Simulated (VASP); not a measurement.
# CO2 (P4_2/mnm) in VASP: notebook

Runs on CO2. Level: PBE+D3(BJ). Tasks: single point.

Program: VASP 6.6.1. These are calculated values, not measurements. Logs are shortened: lines on timing, memory, paths and dates and some standing lists are left out, and cuts for length are marked.

## 1. The cell of the first run

It takes space group P4_2/mnm (No. 136, tetragonal). The conventional cell has a = 4.260 Å, b = 4.260 Å, c = 4.569 Å, α = 90.00°, β = 90.00°, γ = 90.00°. Within 1.6 Å of C (site symmetry mmm) lie 2 O at 1.17 Å. O (site symmetry m2m) has 1 C at 1.17 Å within 1.6 Å.

## 2. Single point, PBE+D3(BJ) (13.82 Å³/atom)

INCAR reads:

```
ALGO     = Normal         # electronic algorithm
EDIFF    = 1E-6           # SCF threshold, eV
ENCUT    = 520            # plane-wave cutoff, eV
GGA      = PE             # functional
ISIF     = 2              # what is computed and relaxed
ISMEAR   = 0              # smearing method
IVDW     = 12             # dispersion correction
LASPH    = True           # aspherical terms in the spheres
LCHARG   = False          # write CHGCAR
LREAL    = False          # projectors in reciprocal space
LWAVE    = False          # write WAVECAR
NBANDS   = 25             # bands
NELM     = 80             # most SCF steps
PREC     = Accurate       # precision mode
SIGMA    = 0.02           # smearing width, eV
```

KPOINTS reads:

```
k-points
0
Gamma
  6 6 6
```

POSCAR reads:

```
CO2
1.0
    4.2603580605      0.0000000000      0.0000000000
    0.0000000000      4.2603580605      0.0000000000
    0.0000000000      0.0000000000      4.5688017474
C O
2 4
Direct
    0.5000000000      0.5000000000      0.5000000000
    0.0000000000      0.0000000000      0.0000000000
    0.3061479640      0.6938520360      0.5000000000
    0.6938520360      0.3061479640      0.5000000000
    0.1938520360      0.1938520360      0.0000000000
    0.8061479640      0.8061479640      0.0000000000
```

Potentials or basis: VASP PAW PBE potentials, release 64 (C, O).

Run with:

```sh
> cat potpaw_PBE.64/C/POTCAR potpaw_PBE.64/O/POTCAR > POTCAR
> mpirun -np 1 vasp_std > vasp.out
```

OUTCAR:

```text
EDIFF = 1E-6
   ENCUT = 520
   GGA = PE
   ISIF = 2
   ISMEAR = 0
   IVDW = 12
   LASPH = True
   LREAL = False
   NELM = 80
   PREC = Accurate
 IVDW          = 12

 ion  position               nearest neighbor table
   1  0.500  0.500  0.500-   3 1.17   4 1.17
   2  0.000  0.000  0.000-   5 1.17   6 1.17
   3  0.306  0.694  0.500-   1 1.17
   4  0.694  0.306  0.500-   1 1.17
   5  0.194  0.194  0.000-   2 1.17
   6  0.806  0.806  0.000-   2 1.17

  LATTYP: Found a simple tetragonal cell.
 ALAT       =     4.2603580605
 C/A-ratio  =     1.0723985361

  Lattice vectors:

 A1 = (   4.2603580605,   0.0000000000,   0.0000000000)
 A2 = (   0.0000000000,   4.2603580605,   0.0000000000)
 A3 = (   0.0000000000,   0.0000000000,   4.5688017474)

Analysis of symmetry for initial positions (statically):
=====================================================================
 Subroutine PRICEL returns:
 Original cell was already a primitive cell.

 Routine SETGRP: Setting up the symmetry group for a
 simple tetragonal supercell.

 Subroutine GETGRP returns: Found 16 space group operations
 (whereof  8 operations were pure point group operations)
 out of a pool of 16 trial point group operations.

The static configuration has the point symmetry D_2h.
 The point group associated with its full space group is D_4h.

Analysis of symmetry for dynamics (positions and initial velocities):
=====================================================================
 Subroutine PRICEL returns:
 Original cell was already a primitive cell.

 Routine SETGRP: Setting up the symmetry group for a
 simple tetragonal supercell.

 Subroutine GETGRP returns: Found 16 space group operations
 (whereof  8 operations were pure point group operations)
 out of a pool of 16 trial point group operations.

The dynamic configuration has the point symmetry D_2h.
 The point group associated with its full space group is D_4h.

 Subroutine INISYM returns: Found 16 space group operations
 (whereof  8 operations are pure point group operations),
 and found     1 'primitive' translations

----------------------------------------------------------------------------------------

                                     Primitive cell

  volume of cell :      82.9267

  direct lattice vectors                    reciprocal lattice vectors
     4.260358060  0.000000000  0.000000000     0.234722055  0.000000000  0.000000000
     0.000000000  4.260358060  0.000000000     0.000000000  0.234722055  0.000000000
     0.000000000  0.000000000  4.568801747     0.000000000  0.000000000  0.218875770

  length of vectors
     4.260358060  4.260358060  4.568801747     0.234722055  0.234722055  0.218875770

  position of ions in fractional coordinates (direct lattice)
     0.500000000  0.500000000  0.500000000
     0.000000000  0.000000000  0.000000000
     0.306147964  0.693852036  0.500000000
     0.693852036  0.306147964  0.500000000
     0.193852036  0.193852036  0.000000000
     0.806147964  0.806147964  0.000000000

  ion indices of the primitive-cell ions
   primitive index   ion index
                 1           1
                 2           2
                 3           3
                 4           4
                 5           5
                 6           6

----------------------------------------------------------------------------------------

 KPOINTS: k-points

Automatic generation of k-mesh.
 Grid dimensions read from file:
 generate k-points for:    6    6    6

 Generating k-lattice:

  Cartesian coordinates                     Fractional coordinates (reciprocal lattice)
     0.039120343  0.000000000  0.000000000     0.166666667  0.000000000  0.000000000
     0.000000000  0.039120343  0.000000000     0.000000000  0.166666667  0.000000000
     0.000000000  0.000000000  0.036479295     0.000000000  0.000000000  0.166666667

  Length of vectors
     0.039120343  0.039120343  0.036479295

  Shift w.r.t. Gamma in fractional coordinates (k-lattice)
     0.000000000  0.000000000  0.000000000

 Subroutine IBZKPT returns following result:
 ===========================================

 Found     40 irreducible k-points:

 Following reciprocal coordinates:
            Coordinates               Weight
  0.000000  0.000000  0.000000      1.000000
  0.166667  0.000000  0.000000      4.000000
  0.333333  0.000000  0.000000      4.000000
  0.500000  0.000000  0.000000      2.000000
  0.166667  0.166667  0.000000      4.000000
  0.333333  0.166667  0.000000      8.000000
[... 16 lines left out ...]
  0.333333  0.000000  0.333333      8.000000
  0.500000  0.000000  0.333333      4.000000
 [... further k-points ...]
   k-points           NKPTS =     40   k-points in BZ     NKDIM =     40   number of bands    NBANDS=     25
   number of dos      NEDOS =    301   number of ions     NIONS =      6
   total plane-waves  NPLWV =  36864
   dimension x,y,z NGX =    32 NGY =   32 NGZ =   36
   dimension x,y,z NGXF=    64 NGYF=   64 NGZF=   72
   ions per type =               2   4
   NGX,Y,Z   is equivalent  to a cutoff of  12.49, 12.49, 13.10 a.u.
   NGXF,Y,Z  is equivalent  to a cutoff of  24.97, 24.97, 26.20 a.u.
 SYSTEM =  unknown system
   PREC   = accura    normal or accurate (medium, high low for compatibility)
   ISTART =      0    job   : 0-new  1-cont  2-samecut
   ICHARG =      2    charge: 1-file 2-atom 10-const
   ISPIN  =      1    spin polarized calculation?
   LNONCOLLINEAR =      F non collinear calculations
   LSORBIT =      F    spin-orbit coupling
   LASPH  =      T    aspherical Exc in radial PAW
   ENCUT  =  520.0 eV  38.22 Ry    6.18 a.u.   7.92  7.92  8.49*2*pi/ulx,y,z
   NELM   =     80;   NELMIN=  2; NELMDL= -5     # of ELM steps
   EDIFF  = 0.1E-05   stopping-criterion for ELM
   LREAL  =      F    real-space projection
   EDIFFG = 0.1E-04   stopping-criterion for IOM
   NSW    =      0    number of steps for IOM
   IBRION =     -1    ionic relax: 0-MD 1-quasi-New 2-CG
   NFREE  =      0    steps in history (QN), initial steepest desc. (CG)
   ISIF   =      2    stress and relaxation
   ISYM   =      2    0-nonsym 1-usesym 2-fastsym
   POTIM  = 0.5000    time-step for ionic-motion
   TEBEG  =    0.0;   TEEND  =   0.0 temperature during run
   PSTRESS=    0.0 pullay stress
   NELECT =      32.0000    total number of electrons
   NUPDOWN=      -1.0000    fix difference up-down
   EMIN   =  10.00;   EMAX   =-10.00  energy-range for DOS
   EFERMI =   0.00;   METHOD = LEGACY
   ISMEAR =     0;   SIGMA  =   0.02  broadening in eV -4-tet -1-fermi 0-gaus
   EFERMI_NEDOS =   21; number of points for ismear=-14 and -15
   IALGO  =     38    algorithm
   IMIX   =      4    mixing-type and parameters
     AMIX     =   0.40;   BMIX     =  1.00
     AMIX_MAG =   1.60;   BMIX_MAG =  1.00
  volume/ion in A,a.u.               =      13.82        93.27
  Fermi-wavevector in a.u.,A,eV,Ry     =   1.191864  2.252296 19.327613  1.420539
  Thomas-Fermi vector in A             =   2.327916
   LORBIT       =      0    0 simple, 1 ext, 2 COOP (PROOUT), +10 PAW based schemes
   GGA     = PE    functional components
   LHFCALC =     F    Hartree Fock is set to
   AEXX    =    0.0000 exact exchange contribution
   IVDW    =    12    specifies the selected vdW correction
   LEPSILON=     F    determine dielectric tensor
   LRPA    =     F    only Hartree local field effects (RPA)
 non-spin polarized calculation
 Gauss-broadening in eV      SIGMA  =   0.02
  energy-cutoff  :      520.00
  volume of cell :       82.93
 maximum number of plane-waves:      2256
 NGX is ok and might be reduce to    32

 number of electron      32.0000038 magnetization

 Free energy of the ion-electron system (eV)
  ---------------------------------------------------
  ext. energy  EPLUGINS =         0.00000000
  ---------------------------------------------------
  free energy    TOTEN  =       -45.96255364 eV

  energy without entropy =      -45.96255364  energy(sigma->0) =      -45.96255364

 E-fermi :  -3.0041     XC(G=0):  -8.1622

 val. band max:       -3.0899208076   @ k =   0.5000   0.5000   0.5000
 cond. band min:       3.5179856826   @ k =   0.0000   0.0000   0.0000
 fundamental gap:      6.6079064902
 Fermi energy:        -3.0041026018

 k-point     1 :       0.0000    0.0000    0.0000
  band No.  band energies     occupation
      1     -23.9219      2.00000
      2     -23.5993      2.00000
      3     -22.6902      2.00000
      4     -22.6902      2.00000
      5      -8.6827      2.00000
      6      -8.2805      2.00000
[... 17 lines left out ...]
     24      12.3672      0.00000
     25      12.9766      0.00000

 k-point     2 :       0.1667    0.0000    0.0000
  band No.  band energies     occupation
      1     -23.8941      2.00000
      2     -23.6122      2.00000
      3     -22.6987      2.00000
      4     -22.6961      2.00000
      5      -8.6352      2.00000
      6      -8.3318      2.00000
[... 17 lines left out ...]
     24      12.2209      0.00000
     25      12.5076      0.00000

 k-point     3 :       0.3333    0.0000    0.0000
  band No.  band energies     occupation
      1     -23.8212      2.00000
      2     -23.6555      2.00000
      3     -22.7147      2.00000
      4     -22.7099      2.00000
      5      -8.5290      2.00000
      6      -8.4123      2.00000
[... 552 lines left out ...]
 k-point    23 :       0.3333    0.0000    0.3333
  band No.  band energies     occupation
      1     -23.7742      2.00000
      2     -23.6909      2.00000
      3     -22.7176      2.00000
      4     -22.7147      2.00000
      5      -8.5176      2.00000
      6      -8.4610      2.00000
[... 17 lines left out ...]
     24      11.4495      0.00000
     25      12.2553      0.00000

 k-point    24 :       0.5000    0.0000    0.3333
  band No.  band energies     occupation
      1     -23.7230      2.00000
      2     -23.7230      2.00000
      3     -22.7255      2.00000
      4     -22.7255      2.00000
      5      -8.3817      2.00000
      6      -8.3817      2.00000
[... 17 lines left out ...]
     24      10.2867      0.00000
     25      12.1868      0.00000

 [... further k-points ...]

------------------------ aborting loop because EDIFF is reached ----------------------------------------

 Edisp (eV)   -0.45437

 E8    (eV) :    -0.1171

  FORCE on cell =-STRESS in cart. coord.  units (eV):
  Direction    XX          YY          ZZ          XY          YZ          ZX
  --------------------------------------------------------------------------------------
  -------------------------------------------------------------------------------------
  Total       1.92785     1.92785     0.51693    -0.00000     0.00000     0.00000
  in kB      37.24692    37.24692     9.98731    -0.00000     0.00000     0.00000
  external pressure =       28.16 kB  Pullay stress =        0.00 kB

 VOLUME and BASIS-vectors are now :
 -----------------------------------------------------------------------------
  energy-cutoff  :      520.00
  volume of cell :       82.93
      direct lattice vectors                 reciprocal lattice vectors
     4.260358060  0.000000000  0.000000000     0.234722055  0.000000000  0.000000000
     0.000000000  4.260358060  0.000000000     0.000000000  0.234722055  0.000000000
     0.000000000  0.000000000  4.568801747     0.000000000  0.000000000  0.218875770

 POSITION                                       TOTAL-FORCE (eV/Angst)
 -----------------------------------------------------------------------------------
      2.13018      2.13018      2.28440        -0.000000      0.000000      0.000000
      0.00000      0.00000      0.00000        -0.000000      0.000000      0.000000
      1.30430      2.95606      2.28440        -0.454547      0.454547     -0.000000
      2.95606      1.30430      2.28440         0.454547     -0.454547      0.000000
      0.82588      0.82588      0.00000         0.454547      0.454547     -0.000000
      3.43448      3.43448      0.00000        -0.454547     -0.454547      0.000000
 -----------------------------------------------------------------------------------
    total drift:                                0.000000      0.000000     -0.000000

  FREE ENERGIE OF THE ION-ELECTRON SYSTEM (eV)
  ---------------------------------------------------
  free  energy   TOTEN  =       -46.4169209232 eV

  energy  without entropy=      -46.4169209232  energy(sigma->0) =      -46.41692092
```

Run time: 80 s. Hardware: 1 thread of Intel Xeon 8259CL, shared host; peak memory 0.22 GiB.

Results:

| Quantity | Value |
| --- | --- |
| Free energy | -46.4169 eV |
| Pressure | 2.8 GPa |
| Largest force | 0.643 eV/Å |
| Band gap on the k mesh | 6.61 eV (least direct gap 7.06 eV) |
| Dispersion energy per atom | -0.076 eV |

Forces in eV/Å, atoms in the order of the input:
```
C    0.000  0.000  0.000
C    0.000  0.000  0.000
O   -0.455  0.455  0.000
O    0.455 -0.455  0.000
O    0.455  0.455  0.000
O   -0.455 -0.455  0.000
```

Stress tensor (GPa, compression positive):
```
3.72 0.00 0.00
0.00 3.72 0.00
0.00 0.00 1.00
```

## 3. Single point, PBE+D3(BJ) (14.29 Å³/atom)

This run uses another cell than the first one, of 14.29 Å³/atom.

INCAR reads:

```
PREC = Accurate ; ENCUT = 520
EDIFF = 1E-6 ; ISMEAR = 0
SIGMA = 0.02 ; LREAL = F
LASPH = T ; NELM = 60
ALGO = Normal ; ISIF = 2
LWAVE = F ; LCHARG = F
GGA = PE ; IVDW = 12
NBANDS = 25
```

KPOINTS reads:

```
regular mesh
0
Gamma
  6 6 6
```

POSCAR reads:

```
CO2
1.0
    4.3086899575      0.0000000000      0.0000000000
    0.0000000000      4.3086899575      0.0000000000
    0.0000000000      0.0000000000      4.6191572381
C O
2 4
Direct
    0.5000000000      0.5000000000      0.5000000000
    0.0000000000      0.0000000000      0.0000000000
    0.3082693069      0.6917306931      0.5000000000
    0.6917306931      0.3082693069      0.5000000000
    0.1917306931      0.1917306931      0.0000000000
    0.8082693069      0.8082693069      0.0000000000
```

Potentials or basis: VASP PAW PBE potentials, release 64 (C, O).

Run with:

```sh
> cat potpaw_PBE.64/C/POTCAR potpaw_PBE.64/O/POTCAR > POTCAR
> mpirun -np 1 vasp_std > vasp.out
```

Wall time 79 s (1 thread of Intel Xeon 8259CL, shared host); peak memory 0.23 GiB.

It converged, with:

| Quantity | Value |
| --- | --- |
| Free energy | -46.4347 eV |
| Pressure | 2.4 GPa |
| Largest force | 0.641 eV/Å |
| Band gap on the k mesh | 6.59 eV (least direct gap 7.00 eV) |
| Dispersion energy per atom | -0.073 eV |

Forces in eV/Å, atoms in the order of the input:
```
C    0.000  0.000  0.000
C    0.000  0.000  0.000
O   -0.453  0.453  0.000
O    0.453 -0.453  0.000
O    0.453  0.453  0.000
O   -0.453 -0.453  0.000
```

Stress tensor (GPa, compression positive):
```
3.25 0.00 0.00
0.00 3.25 0.00
0.00 0.00 0.58
```

Levels at points of the mesh, in eV from the valence-band top:
| k point | band 13 | band 14 | band 15 | band 16 | band 17 | band 18 | band 19 | band 20 |
| --- | --- | --- | --- | --- | --- | --- | --- | --- |
| (0.00, 0.00, 0.00) | -1.28 | -0.42 | -0.41 | -0.41 | 6.59 | 7.54 | 8.00 | 8.00 |
| (0.50, 0.00, 0.00) | -0.46 | -0.46 | -0.42 | -0.42 | 8.13 | 8.13 | 8.23 | 8.23 |
| (0.50, 0.50, 0.00) | -0.58 | -0.58 | 0.00 | 0.00 | 8.27 | 8.27 | 8.33 | 8.33 |
| (0.00, 0.00, 0.50) | -0.87 | -0.87 | -0.42 | -0.42 | 7.91 | 7.91 | 8.13 | 8.13 |
| (0.50, 0.00, 0.50) | -0.81 | -0.81 | -0.21 | -0.21 | 7.96 | 7.96 | 8.50 | 8.50 |
| (0.50, 0.50, 0.50) | -0.44 | -0.44 | 0.00 | 0.00 | 7.74 | 7.74 | 8.34 | 8.34 |

A k mesh can miss the band edges.
